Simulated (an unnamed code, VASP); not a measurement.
ScAl3As4: VASP beside the unnamed code

```xyz
8
Lattice="-3.2968 3.2968 3.2968 3.2968 -3.2968 3.2968 3.2968 3.2968 -3.2968" Properties=species:S:1:pos:R:3 pbc="T T T"
Sc    0.0000    0.0000    0.0000
Al    3.2968    0.0000    0.0000
Al    0.0000    3.2968    0.0000
Al    0.0000    0.0000    3.2968
As   -1.6566    1.6566    1.6566
As    1.6566   -1.6566    1.6566
As    1.6566    1.6566   -1.6566
As    1.6402    1.6402    1.6402
```

Change from the starting cell: species swapped into the NbTl3S4 type (I-43m, No. 217).

Alike in both runs: functional PBE; k mesh 3 × 3 × 3; occupations gaussian, width 0.2 eV; no spin polarisation.

The unnamed code relaxed the structure, and its values are those at the end. VASP's run is a single point on that final structure, the one shown.

```csv
,VASP,unnamed code
version,VASP 6.6.1,unnamed code
potentials or method,"VASP PAW PBE potentials, release 64 (Sc_sv, Al, As)","scalar-relativistic, plane waves, PAW"
plane-wave cutoff (eV),500,420
valence electrons in the cell,40,80
```

|  | VASP | unnamed code | unnamed code less VASP |
| --- | --- | --- | --- |
| gap on the k mesh at the Fermi level (eV) | none | none | - |
| pressure (GPa) | 0.7 | 0.5 | -0.17 |
| rms of the force components (eV/Å) | 0.011 | 0.011 | -0.0003 |

A gap of «none» marks a metal or a gap that the smearing closes. VASP's potentials hold 40 valence electrons a cell and the unnamed code's 80, so a difference there can come from the potentials and not from the codes.

The k mesh is coarse, so the values compare programs but aren't converged.

Cost of the runs:

|  | VASP | unnamed code |
| --- | --- | --- |
| wall time | not given | 54 s |
| run on | 1 core | 1 thread |
| processor | Intel Xeon 6975P-C (Granite Rapids) | Arm Neoverse N1 |
| launch command | `mpirun -np 1 vasp_std > vasp.out` | `dft run input.yaml --threads 1 --pin off --max-ram 2560MiB --backend cpu --events-out ev --progress --plain --runs-dir out` |

Each time is that of a single run on a host shared with other jobs, which can slow it. The unnamed code's time covers its whole relaxation, of 8 steps. The unnamed code was a development build. These times show the scale of the cost.
